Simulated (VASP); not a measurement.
A run of VASP 6.6.1:

File INCAR:

```
ALGO     = Normal         # electronic algorithm
DIPOL    = 0.5 0.5 0.711
EDIFF    = 1E-6           # SCF threshold, eV
ENCUT    = 400            # plane-wave cutoff, eV
GGA      = PS             # functional
GGA_COMPAT= F            
IDIPOL   = 3            
ISIF     = 2              # what is computed and relaxed
ISMEAR   = 0              # smearing method
IVDW     = 13             # dispersion correction
LASPH    = T              # aspherical terms in the spheres
LCHARG   = F              # write CHGCAR
LDIPOL   = T            
LREAL    = F              # projectors in reciprocal space
LWAVE    = F              # write WAVECAR
NBANDS   = 18             # bands
NELM     = 120            # most SCF steps
NELMDL   = -8           
PREC     = Accurate       # precision mode
SIGMA    = 0.04           # smearing width, eV
```

Contents of KPOINTS:

```
k-points
0
Gamma
  12 9 1
```

The input POSCAR:

```
P
1.0
    3.1924730550      0.0000000000      0.0000000000
    0.0000000000      4.4501139555      0.0000000000
    0.0000000000      0.0000000000     30.1085305670
P
4
Direct
    0.0000000000      0.5841178815      0.6756795346
    0.5000000000      0.9158821185      0.6756795346
    0.5000000000      0.0835848902      0.7473117902
    0.0000000000      0.4164151098      0.7473117902
```

Potentials or basis: VASP PAW PBE potentials, release 64 (P).

Launch:

```bash
$ cat potpaw_PBE.64/P/POTCAR > POTCAR
$ mpirun -np 1 vasp_std > vasp.out
```

Hardware: 1 thread of Intel(R) Xeon(R) Processor (Emerald Rapids) (shared host).

Estimate the wall time of this run.

Wall time 3.9 min on 1 thread of Intel(R) Xeon(R) Processor (Emerald Rapids), with other jobs on the host, peak memory 0.43 GiB. Counts: scf iterations 26, k points 35.
